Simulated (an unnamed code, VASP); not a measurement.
## One calculation of HfO2, two programs

The input POSCAR:

```
HfO2
1.0
    3.5768243313      0.0000000000      0.0000000000
    0.0000000000      3.5768243313      0.0000000000
    0.0000000000      0.0000000000      5.2026739501
Hf O
2 4
Direct
    0.5000000000      0.5000000000      0.5000000000
    0.0000000000      0.0000000000      0.0000000000
    0.0000000000      0.5000000000      0.6961635351
    0.5000000000      0.0000000000      0.8038364649
    0.5000000000      0.0000000000      0.3038364649
    0.0000000000      0.5000000000      0.1961635351
```

The input INCAR.step1:

```
SYSTEM = HfO2
  PREC = Accurate
  ENCUT = 520
  ISMEAR = 0
  SIGMA = 0.02
  LREAL = .False.
  LASPH = .True.
  NELM = 100
  NBANDS = 31
  GGA = PE
  ALGO = Normal
  EDIFF = 1E-4
  LWAVE = .True.
  LCHARG = .False.
```

The input INCAR.step2:

```
SYSTEM = HfO2
  PREC = Accurate
  ENCUT = 520
  EDIFF = 1E-6
  ISMEAR = 0
  SIGMA = 0.02
  LREAL = .False.
  LASPH = .True.
  NELM = 100
  ALGO = Normal
  ISIF = 2
  LWAVE = .False.
  LCHARG = .False.
  METAGGA = R2SCAN
  LMIXTAU = .True.
  NBANDS = 31
  ISTART = 1
```

The input KPOINTS:

```
regular mesh
0
Gamma
  6 6 6
  0 0 0
```

Input for the unnamed code:

```yaml
crystal:
  lattice:
    - [3.5768243313, 0.0, 0.0]
    - [0.0, 3.5768243313, 0.0]
    - [0.0, 0.0, 5.2026739501]
  atoms:
    - { symbol: Hf, position: [0.5, 0.5, 0.5] }
    - { symbol: Hf, position: [0.0, 0.0, 0.0] }
    - { symbol: O, position: [0.0, 0.5, 0.6961635351] }
    - { symbol: O, position: [0.5, 0.0, 0.8038364649] }
    - { symbol: O, position: [0.5, 0.0, 0.3038364649] }
    - { symbol: O, position: [0.0, 0.5, 0.1961635351] }
basis:
  ecutwfc: 500
kpoints:
  mp_grid: { grid: [6, 6, 6] }
  band_path: { path: [VBM, CBM], npoints: 2 }
hamiltonian:
  xc: r2scan
scf:
  occupations: { method: gaussian, width: 0.02 }
output:
  forces: false
  stress: false
  eigenvalues: true
checkpoint:
  read: start.run
  write: ck
  compress: false
  write_wavefunctions: false
  write_every: 100000
```

Alike in both runs: task single point; functional r2SCAN; k mesh 6 × 6 × 6; occupations gaussian, width 0.02 eV; no spin polarisation.

|  | VASP | unnamed code |
| --- | --- | --- |
| version | VASP 6.6.1 | unnamed code |
| potentials or method | VASP PAW PBE potentials, release 64 (Hf_pv, O) | scalar-relativistic, plane waves, PAW |
| plane-wave cutoff (eV) | 520 | 500 |
| valence electrons in the cell | 44 | 76 |

```tsv
	VASP	unnamed code	unnamed code less VASP
gap on the k mesh at the Fermi level (eV)	5.24	5.26	+0.022
least direct gap on the mesh (eV)	5.32	5.33	+0.015
```

VASP's potentials were made for PBE, not for r2SCAN. With one functional, cell and mesh, what is left measures potentials, basis and numerics. VASP's potentials hold 44 valence electrons a cell and the unnamed code's 76, so a difference there can come from the potentials and not from the codes.

Spin-orbit coupling is off throughout.

Cost of the runs:

|  | unnamed code | VASP |
| --- | --- | --- |
| wall time | 19 s | not given |
| run on | 1 thread | 1 core |
| processor | Intel Xeon 6975P-C (Granite Rapids) | AMD EPYC 7R43 (Zen 3) |
| launch command | `dft run input.yaml --threads 1 --pin off --max-ram 2560MiB --backend cpu --events-out ev --progress --plain --runs-dir out` | `mpirun -np 1 vasp_std > vasp.out` |

Each time is that of a single run on a shared host, so it is rough. A run may also have computed things that aren't shown. The unnamed code was a development build.
